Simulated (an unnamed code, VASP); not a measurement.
Two plane-wave programs on AgBr

POSCAR

```
AgBr
1.0
    0.0000000000      2.8927333520      2.8927333520
    2.8927333520      0.0000000000      2.8927333520
    2.8927333520      2.8927333520      0.0000000000
Ag Br
1 1
Direct
    0.0000000000      0.0000000000      0.0000000000
    0.5000000000      0.5000000000      0.5000000000
```

File INCAR.step1:

```
ALGO = Normal ; EDIFF = 1E-5
ENCUT = 550 ; GGA = PE
GGA_COMPAT = False ; ISMEAR = 0
LASPH = True ; LCHARG = False
LREAL = False ; LWAVE = True
NBANDS = 16 ; NELM = 120
PREC = Accurate ; SIGMA = 0.01
```

Contents of INCAR.step2:

```
ALGO = Normal ; EDIFF = 1E-6
ENCUT = 550 ; GGA_COMPAT = False
ISIF = 2 ; ISMEAR = 0
ISTART = 1 ; LASPH = True
LCHARG = False ; LMIXTAU = True
LREAL = False ; LWAVE = False
METAGGA = R2SCAN ; NBANDS = 16
NELM = 120 ; PREC = Accurate
SIGMA = 0.01
```

The input KPOINTS:

```
k-points
0
Gamma
  8 8 8
```

Input for the unnamed code:

```yaml
crystal:
  lattice:
    - [0.0, 2.892733352, 2.892733352]
    - [2.892733352, 0.0, 2.892733352]
    - [2.892733352, 2.892733352, 0.0]
  atoms:
    - { symbol: Ag, position: [0.0, 0.0, 0.0] }
    - { symbol: Br, position: [0.5, 0.5, 0.5] }
kpoints:
  mp_grid: { grid: [8, 8, 8] }
  band_path:
    path:
      - [0.0, 0.0, 0.0]
      - [0.5, 0.0, 0.5]
      - [0.625, 0.25, 0.625]
      - [0.375, 0.375, 0.75]
      - [0.5, 0.5, 0.5]
      - [0.5, 0.25, 0.75]
    npoints: 1
hamiltonian:
  xc: r2scan
scf:
  occupations: { method: fixed }
  n_extra_bands: 4
output:
  forces: true
  stress: true
  eigenvalues: true
```

Alike in both runs: task single point; functional r2SCAN; k mesh 8 × 8 × 8; no spin polarisation.

|  | VASP | unnamed code |
| --- | --- | --- |
| version | VASP 6.6.1 | unnamed code |
| potentials or method | VASP PAW PBE potentials, release 64 (Ag, Br) | plane waves, PAW |
| plane-wave cutoff (eV) | 550 | 500 |
| occupations | gaussian, width 0.01 eV | fixed |
| valence electrons in the cell | 18 | 26 |

```tsv
	VASP	unnamed code	unnamed code less VASP
gap on the k mesh at the Fermi level (eV)	1.25	1.29	+0.047
pressure (GPa)	-0.1	0.0	+0.05
```

VASP's potentials were made for PBE, not for r2SCAN. VASP's potentials hold 18 valence electrons a cell and the unnamed code's 26, so a difference there can come from the potentials and not from the codes.
